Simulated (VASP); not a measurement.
The system is HfO2.

```
CELL_PARAMETERS angstrom
3.55802 0.00000 0.00000
0.00000 3.55802 0.00000
0.00000 0.00000 5.17186
ATOMIC_POSITIONS crystal
Hf 0.50000 0.50000 0.50000
Hf 0.00000 0.00000 0.00000
O 0.00000 0.50000 0.69721
O 0.50000 0.00000 0.30279
O 0.50000 0.00000 0.80279
O 0.00000 0.50000 0.19721
```

```yaml
Program: VASP 6.6.1
Task: relaxation of cell and atoms
Functional: PBE
Potentials_or_basis: VASP PAW PBE potentials, release 64 (Hf_pv, O)
Cutoff: 600 eV
k_mesh: 5 × 5 × 4
Occupations: gaussian, width 0.02 eV
Spin: no spin polarisation
```

At the start: pressure 6.3 GPa; volume 10.91 Å³/atom.

Where does the relaxation end?

Over 9 steps the energy falls by 5.3 meV/atom and the volume is 11.22 Å³/atom (+2.8 %); space group P4_2/nmc (No. 137, to 0.1 Å) before and after.

The path:
```
step  energy change (eV)  largest force (eV/Å)  pressure (GPa)  volume (Å³)
   1              0.0000                0.0978            6.26        65.47
   2              0.0415                0.2383           -8.53        69.60
   3             -0.0305                0.0430           -0.02        67.06
   4             -0.0305                0.0404            0.10        67.03
   5             -0.0308                0.0366            0.10        67.06
   6             -0.0314                0.0246            0.08        67.16
   7             -0.0315                0.0190            0.07        67.20
   8             -0.0317                0.0095           -0.05        67.26
   9             -0.0317                0.0042           -0.11        67.29
```

Final structure:
```xyz
6
Lattice="3.5882 0.0000 0.0000 0.0000 3.5882 0.0000 0.0000 0.0000 5.2266" Properties=species:S:1:pos:R:3 pbc="T T T"
Hf    1.7941    1.7941    2.6133
Hf    3.5882    0.0000    0.0000
O     0.0000    1.7941    3.6332
O     1.7941    0.0000    1.5934
O     1.7941    3.5882    4.2067
O     0.0000    1.7941    1.0199
```

Timing: the PBE cell relaxation behind this (6 atoms in its input) took 1.8 min of wall time on one MPI rank of Intel Xeon 6975P-C (Granite Rapids). Launch command: `mpirun -np 1 vasp_std > vasp.out`. The host was shared with other jobs, which can slow a run.
